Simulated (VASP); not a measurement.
# Be (Pm-3m) in VASP: single point with PBE

Aim: the single point of Be with PBE.

Program: VASP 6.6.1. These are calculated values, not measurements. Logs are shortened: lines on timing, memory, paths and dates and some standing lists are left out, and cuts for length are marked.

**1. The cell of the first run**

It takes space group Pm-3m (No. 221, cubic). The conventional cell has a = 2.173 Å, b = 2.173 Å, c = 2.173 Å, α = 90.00°, β = 90.00°, γ = 90.00°. Be (site symmetry m-3m) has 6 Be at 2.17 Å within 2.9 Å.

This isn't the form of Be at room conditions, which is hcp.

**2. Single point, PBE, non-collinear spin, zero start, spin-orbit coupling**

INCAR reads:

```
SYSTEM = Be
PREC = Accurate
ENCUT = 600
EDIFF = 1E-6
ISMEAR = -1
SIGMA = 0.1
LREAL = .False.
LASPH = .True.
NELM = 200
ALGO = Normal
ISIF = 2
LWAVE = .False.
LCHARG = .True.
MAGMOM = 0 0 0
LORBIT = 11
LSORBIT = .True.
GGA_COMPAT = .False.
LORBMOM = .True.
GGA = PE
LVHAR = .True.
NBANDS = 13
```

KPOINTS reads:

```
regular mesh
0
Gamma
  14 14 14
  0 0 0
```

POSCAR reads:

```
Be
1.0
    2.1728641133      0.0000000000      0.0000000000
    0.0000000000      2.1728641133      0.0000000000
    0.0000000000      0.0000000000      2.1728641133
Be
1
Direct
    0.0000000000      0.0000000000      0.0000000000
```

Potentials or basis: VASP PAW PBE potentials, release 64 (Be).

Started as:

```
$ cat potpaw_PBE.64/Be/POTCAR > POTCAR
$ mpirun -np 1 vasp_ncl > vasp.out
```

OUTCAR:

```text
SYSTEM = Be
   PREC = Accurate
   ENCUT = 600
   EDIFF = 1E-6
   ISMEAR = -1
   LREAL = .False.
   LASPH = .True.
   NELM = 200
   ISIF = 2
   LORBIT = 11
   LSORBIT = .True.
   GGA = PE

 ion  position               nearest neighbor table
   1  0.000  0.000  0.000-

  LATTYP: Found a simple cubic cell.
 ALAT       =     2.1728641133

  Lattice vectors:

 A1 = (   2.1728641133,   0.0000000000,   0.0000000000)
 A2 = (   0.0000000000,   2.1728641133,   0.0000000000)
 A3 = (   0.0000000000,   0.0000000000,   2.1728641133)

Analysis of symmetry for initial positions (statically):
=====================================================================
 Subroutine PRICEL returns:
 Original cell was already a primitive cell.

 Routine SETGRP: Setting up the symmetry group for a
 simple cubic supercell.

 Subroutine GETGRP returns: Found 48 space group operations
 (whereof 48 operations were pure point group operations)
 out of a pool of 48 trial point group operations.

The static configuration has the point symmetry O_h .

Analysis of symmetry for dynamics (positions and initial velocities):
=====================================================================
 Subroutine PRICEL returns:
 Original cell was already a primitive cell.

 Routine SETGRP: Setting up the symmetry group for a
 simple cubic supercell.

 Subroutine GETGRP returns: Found 48 space group operations
 (whereof 48 operations were pure point group operations)
 out of a pool of 48 trial point group operations.

The dynamic configuration has the point symmetry O_h .

Analysis of structural, dynamic, and magnetic symmetry:
=====================================================================
 Subroutine PRICEL returns:
 Original cell was already a primitive cell.

 Routine SETGRP: Setting up the symmetry group for a
 simple cubic supercell.

 Subroutine GETGRP returns: Found 48 space group operations
 (whereof 48 operations were pure point group operations)
 out of a pool of 48 trial point group operations.

The overall configuration has the point symmetry O_h .

 Subroutine INISYM returns: Found 48 space group operations
 (whereof 48 operations are pure point group operations),
 and found     1 'primitive' translations

----------------------------------------------------------------------------------------

                                     Primitive cell

  volume of cell :      10.2588

  direct lattice vectors                    reciprocal lattice vectors
     2.172864113  0.000000000  0.000000000     0.460222061  0.000000000  0.000000000
     0.000000000  2.172864113  0.000000000     0.000000000  0.460222061  0.000000000
     0.000000000  0.000000000  2.172864113     0.000000000  0.000000000  0.460222061

  length of vectors
     2.172864113  2.172864113  2.172864113     0.460222061  0.460222061  0.460222061

  position of ions in fractional coordinates (direct lattice)
     0.000000000  0.000000000  0.000000000

  ion indices of the primitive-cell ions
   primitive index   ion index
                 1           1

----------------------------------------------------------------------------------------

 KPOINTS: regular mesh

Automatic generation of k-mesh.
 Grid dimensions read from file:
 generate k-points for:   14   14   14

 Generating k-lattice:

  Cartesian coordinates                     Fractional coordinates (reciprocal lattice)
     0.032873004  0.000000000  0.000000000     0.071428571  0.000000000  0.000000000
     0.000000000  0.032873004  0.000000000     0.000000000  0.071428571  0.000000000
     0.000000000  0.000000000  0.032873004     0.000000000  0.000000000  0.071428571

  Length of vectors
     0.032873004  0.032873004  0.032873004

  Shift w.r.t. Gamma in fractional coordinates (k-lattice)
     0.000000000  0.000000000  0.000000000

 Subroutine IBZKPT returns following result:
 ===========================================

 Found    120 irreducible k-points:

 Following reciprocal coordinates:
            Coordinates               Weight
  0.000000  0.000000  0.000000      1.000000
  0.071429  0.000000  0.000000      6.000000
  0.142857  0.000000  0.000000      6.000000
  0.214286  0.000000  0.000000      6.000000
  0.285714  0.000000  0.000000      6.000000
  0.357143  0.000000  0.000000      6.000000
[... 16 lines left out ...]
  0.285714  0.214286  0.000000     24.000000
  0.357143  0.214286  0.000000     24.000000
 [... further k-points ...]
   k-points           NKPTS =    120   k-points in BZ     NKDIM =    120   number of bands    NBANDS=     13
   number of dos      NEDOS =    301   number of ions     NIONS =      1
   total plane-waves  NPLWV =   5832
   dimension x,y,z NGX =    18 NGY =   18 NGZ =   18
   dimension x,y,z NGXF=    36 NGYF=   36 NGZF=   36
   ions per type =               1
   NGX,Y,Z   is equivalent  to a cutoff of  13.77, 13.77, 13.77 a.u.
   NGXF,Y,Z  is equivalent  to a cutoff of  27.54, 27.54, 27.54 a.u.
 SYSTEM =  Be
   PREC   = accura    normal or accurate (medium, high low for compatibility)
   ISTART =      0    job   : 0-new  1-cont  2-samecut
   ICHARG =      2    charge: 1-file 2-atom 10-const
   ISPIN  =      1    spin polarized calculation?
   LNONCOLLINEAR =      T non collinear calculations
   LSORBIT =      T    spin-orbit coupling
   LASPH  =      T    aspherical Exc in radial PAW
   ENCUT  =  600.0 eV  44.10 Ry    6.64 a.u.   4.34  4.34  4.34*2*pi/ulx,y,z
   NELM   =    200;   NELMIN=  2; NELMDL= -5     # of ELM steps
   EDIFF  = 0.1E-05   stopping-criterion for ELM
   LREAL  =      F    real-space projection
   EDIFFG = 0.1E-04   stopping-criterion for IOM
   NSW    =      0    number of steps for IOM
   IBRION =     -1    ionic relax: 0-MD 1-quasi-New 2-CG
   NFREE  =      0    steps in history (QN), initial steepest desc. (CG)
   ISIF   =      2    stress and relaxation
   ISYM   =      2    0-nonsym 1-usesym 2-fastsym
   POTIM  = 0.5000    time-step for ionic-motion
   TEBEG  =    0.0;   TEEND  =   0.0 temperature during run
   PSTRESS=    0.0 pullay stress
   NELECT =       2.0000    total number of electrons
   NUPDOWN=      -1.0000    fix difference up-down
   EMIN   =  10.00;   EMAX   =-10.00  energy-range for DOS
   EFERMI =   0.00;   METHOD = LEGACY
   ISMEAR =    -1;   SIGMA  =   0.10  broadening in eV -4-tet -1-fermi 0-gaus
   EFERMI_NEDOS =   21; number of points for ismear=-14 and -15
   IALGO  =     38    algorithm
   IMIX   =      4    mixing-type and parameters
     AMIX     =   0.40;   BMIX     =  1.00
     AMIX_MAG =   1.60;   BMIX_MAG =  1.00
  volume/ion in A,a.u.               =      10.26        69.23
  Fermi-wavevector in a.u.,A,eV,Ry     =   0.949261  1.793843 12.260159  0.901096
  Thomas-Fermi vector in A             =   2.077527
   LORBIT       =     11    0 simple, 1 ext, 2 COOP (PROOUT), +10 PAW based schemes
   GGA     = PE    functional components
   LHFCALC =     F    Hartree Fock is set to
   AEXX    =    0.0000 exact exchange contribution
   IVDW    =     0    specifies the selected vdW correction
   LEPSILON=     F    determine dielectric tensor
   LRPA    =     F    only Hartree local field effects (RPA)
  energy-cutoff  :      600.00
  volume of cell :       10.26
 maximum number of plane-waves:       720
 NGX is ok and might be reduce to    18

 number of electron       2.0000000 magnetization       0.0000000      0.0000000      0.0000000

 number of electron       2.0000000 magnetization       0.0000000      0.0000000     -0.0000000

 number of electron       2.0000000 magnetization      -0.0000000     -0.0000000      0.0000000

 Free energy of the ion-electron system (eV)
  ---------------------------------------------------
  ext. energy  EPLUGINS =         0.00000000
  ---------------------------------------------------
  free energy    TOTEN  =        -2.76659002 eV

  energy without entropy =       -2.75232333  energy(sigma->0) =       -2.75945668

 E-fermi :   4.7760     XC(G=0):  -9.7613

 val. band max:        4.7715669494   @ k =   0.5000   0.2857   0.2857
 cond. band min:       4.7786718957   @ k =   0.4286   0.3571   0.2857
 fundamental gap:      0.0071049463
 Fermi energy:         4.7760467732

 k-point     1 :       0.0000    0.0000    0.0000
  band No.  band energies     occupation
      1      -4.8987      1.00000
      2      -4.8987      1.00000
      3      18.3186      0.00000
      4      18.3186      0.00000
      5      18.3220      0.00000
      6      18.3220      0.00000
      7      18.3220      0.00000
      8      18.3220      0.00000
      9      23.9866      0.00000
     10      23.9866      0.00000
     11      23.9866      0.00000
     12      23.9866      0.00000
     13      32.7077      0.00000

 k-point     2 :       0.0714    0.0000    0.0000
  band No.  band energies     occupation
      1      -4.7722      1.00000
      2      -4.7722      1.00000
      3      16.6645      0.00000
      4      16.6645      0.00000
      5      18.4455      0.00000
      6      18.4455      0.00000
      7      18.4478      0.00000
      8      18.4478      0.00000
      9      24.1418      0.00000
     10      24.1418      0.00000
     11      25.8094      0.00000
     12      25.8094      0.00000
     13      32.6142      0.00000

 k-point     3 :       0.1429    0.0000    0.0000
  band No.  band energies     occupation
      1      -4.3938      1.00000
      2      -4.3938      1.00000
      3      13.8317      0.00000
      4      13.8317      0.00000
      5      18.8159      0.00000
      6      18.8159      0.00000
      7      18.8183      0.00000
      8      18.8183      0.00000
      9      24.6055      0.00000
     10      24.6055      0.00000
     11      28.9388      0.00000
     12      28.9388      0.00000
     13      32.5308      0.00000
[... 305 lines left out ...]
 k-point    23 :       0.2857    0.2143    0.0000
  band No.  band energies     occupation
      1      -1.7363      1.00000
      2      -1.7363      1.00000
      3       8.7309      0.00000
      4       8.7309      0.00000
      5      14.4595      0.00000
      6      14.4595      0.00000
      7      21.2062      0.00000
      8      21.2062      0.00000
      9      25.3238      0.00000
     10      25.3238      0.00000
     11      31.5818      0.00000
     12      31.5818      0.00000
     13      38.0666      0.00000

 k-point    24 :       0.3571    0.2143    0.0000
  band No.  band energies     occupation
      1      -0.6312      1.00000
      2      -0.6312      1.00000
      3       6.6823      0.00000
      4       6.6823      0.00000
      5      15.2660      0.00000
      6      15.2660      0.00000
      7      21.9991      0.00000
      8      21.9991      0.00000
      9      23.1718      0.00000
     10      23.1718      0.00000
     11      32.3841      0.00000
     12      32.3841      0.00000
     13      36.6056      0.00000

 [... further k-points ...]
[... 5 lines left out ...]
  --------------------------------------------------------------------------------------
  -------------------------------------------------------------------------------------
  Total        0.0305102      0.0305102      0.0305102      0.0000000      0.0000000     -0.0000000
  in kB        4.7649443      4.7649443      4.7649443      0.0000000      0.0000000     -0.0000000
  external PRESSURE =       4.7649443 kB  Pullay stress =       0.0000000 kB

 VOLUME and BASIS-vectors are now :
 -----------------------------------------------------------------------------
  energy-cutoff  :      600.00
  volume of cell :       10.26
      direct lattice vectors                 reciprocal lattice vectors
     2.172864113  0.000000000  0.000000000     0.460222061  0.000000000  0.000000000
     0.000000000  2.172864113  0.000000000     0.000000000  0.460222061  0.000000000
     0.000000000  0.000000000  2.172864113     0.000000000  0.000000000  0.460222061

 POSITION                                       TOTAL-FORCE (eV/Angst)
 -----------------------------------------------------------------------------------
      0.00000      0.00000      0.00000         0.000000      0.000000      0.000000
 -----------------------------------------------------------------------------------
    total drift:                                0.000000      0.000000     -0.000000

  FREE ENERGIE OF THE ION-ELECTRON SYSTEM (eV)
  ---------------------------------------------------
  free  energy   TOTEN  =        -2.7665900212 eV

  energy  without entropy=       -2.7523233347  energy(sigma->0) =       -2.75945668

 orbital moment (x)

 # of ion     p       tot
 --------------------------------
  1        -0.000  -0.000
 --------------------------------
           -0.000  -0.000

 orbital moment (y)

 # of ion     p       tot
 --------------------------------
  1        -0.000  -0.000
 --------------------------------
           -0.000  -0.000

 orbital moment (z)

 # of ion     p       tot
 --------------------------------
  1         0.000   0.000
 --------------------------------
            0.000   0.000

 Spin-Orbit-Coupling matrix elements

 Ion:    1  E_soc:     -0.0000003
 l=   1
     0.0000000    -0.0000001    -0.0000001
    -0.0000001     0.0000000    -0.0000001
    -0.0000001    -0.0000001     0.0000000
 l=   2
     0.0000000     0.0000000     0.0000000     0.0000000     0.0000000
     0.0000000     0.0000000     0.0000000     0.0000000     0.0000000
     0.0000000     0.0000000     0.0000000     0.0000000     0.0000000
     0.0000000     0.0000000     0.0000000     0.0000000     0.0000000
     0.0000000     0.0000000     0.0000000     0.0000000     0.0000000
 l=   3
     0.0000000     0.0000000     0.0000000     0.0000000     0.0000000     0.0000000     0.0000000
     0.0000000     0.0000000     0.0000000     0.0000000     0.0000000     0.0000000     0.0000000
     0.0000000     0.0000000     0.0000000     0.0000000     0.0000000     0.0000000     0.0000000
     0.0000000     0.0000000     0.0000000     0.0000000     0.0000000     0.0000000     0.0000000
     0.0000000     0.0000000     0.0000000     0.0000000     0.0000000     0.0000000     0.0000000
     0.0000000     0.0000000     0.0000000     0.0000000     0.0000000     0.0000000     0.0000000
     0.0000000     0.0000000     0.0000000     0.0000000     0.0000000     0.0000000     0.0000000

 total charge

# of ion       s       p       d       tot
------------------------------------------
    1        0.464   0.543   0.000   1.006

 magnetization (x)

# of ion       s       p       d       tot
------------------------------------------
    1       -0.000  -0.000   0.000  -0.000

 magnetization (y)

# of ion       s       p       d       tot
------------------------------------------
    1        0.000  -0.000   0.000  -0.000

 magnetization (z)

# of ion       s       p       d       tot
------------------------------------------
    1       -0.000   0.000   0.000   0.000
```

Wall time 28 s (1 thread of Intel Xeon 8481C, shared host); peak memory 0.16 GiB.

What came out:

- Free energy: -2.7666 eV
- Pressure: 0.5 GPa
- Net moment: 0.00 μB per cell
- Valence electrons inside the program's atomic spheres: Be 1.01

Moments on the atoms (μB; x, y, z):
```
Be  0.00 0.00 0.00
```
